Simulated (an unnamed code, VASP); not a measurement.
# One calculation of GaN, two programs

POSCAR

```
GaN
1.0
    0.0000000000      2.2535006100      2.2535006100
    2.2535006100      0.0000000000      2.2535006100
    2.2535006100      2.2535006100      0.0000000000
Ga N
1 1
Direct
    0.0000000000      0.0000000000      0.0000000000
    0.7500000000      0.7500000000      0.7500000000
```

Contents of INCAR.step1:

```
SYSTEM = GaN
PREC = Accurate ; ENCUT = 520
EDIFF = 1E-5 ; ISMEAR = 0
SIGMA = 0.01 ; LREAL = .False.
LASPH = .True. ; NELM = 120
ALGO = Normal ; ISIF = 2
LWAVE = .True. ; GGA = PE
NBANDS = 16 ; GGA_COMPAT = .False.
```

Contents of INCAR.step2:

```
SYSTEM = GaN
PREC = Accurate ; ENCUT = 520
EDIFF = 1E-6 ; ISMEAR = 0
SIGMA = 0.01 ; LREAL = .False.
LASPH = .True. ; NELM = 120
ALGO = Normal ; ISIF = 2
LWAVE = .False. ; LCHARG = .True.
GGA = PE ; LHFCALC = .True.
HFSCREEN = 0.2079 ; PRECFOCK = Normal
LELF = .True. ; LVHAR = .True.
ISTART = 1 ; NBANDS = 16
GGA_COMPAT = .False.
```

Contents of KPOINTS:

```
regular mesh
0
Gamma
  4 4 4
  0 0 0
```

Input for the unnamed code:

```yaml
crystal:
  lattice:
    - [0.0, 2.25350061, 2.25350061]
    - [2.25350061, 0.0, 2.25350061]
    - [2.25350061, 2.25350061, 0.0]
  atoms:
    - { symbol: Ga, position: [0.0, 0.0, 0.0] }
    - { symbol: "N", position: [0.75, 0.75, 0.75] }
basis:
  ecutwfc: 420.0
kpoints:
  mp_grid:
    grid: [4, 4, 4]
hamiltonian:
  xc: hse06
scf:
  occupations:
    method: fixed
output:
  eigenvalues: true
```

Alike in both runs: task single point; functional HSE06; k mesh 4 × 4 × 4; no spin polarisation.

|  | VASP | unnamed code |
| --- | --- | --- |
| version | VASP 6.6.1 | unnamed code |
| potentials or method | VASP PAW PBE potentials, release 64 (Ga_d, N), cutoff 520 eV | plane waves, PAW |
| occupations | gaussian, width 0.01 eV | fixed |
| valence electrons in the cell | 18 | 18 |

The unnamed code gave:

- gap on the k mesh at the Fermi level (eV): 2.99

Q: What did VASP give for the same quantities?

A: gap on the k mesh at the Fermi level (eV): 3.01.

The k mesh is coarse, so the values compare programs but aren't converged.

Run times:

|  | unnamed code | VASP |
| --- | --- | --- |
| wall time | 3.6 s | not given |
| run on | 1 thread | 1 core |
| processor | Arm Neoverse V2 | Intel Xeon 8259CL |
| launch command | not recorded | `mpirun -np 1 vasp_std > vasp.out` |

Each time is that of a single run on a shared host, so it is rough. A run may also have computed things that aren't shown. The unnamed code was a development build. These times show the scale of the cost.
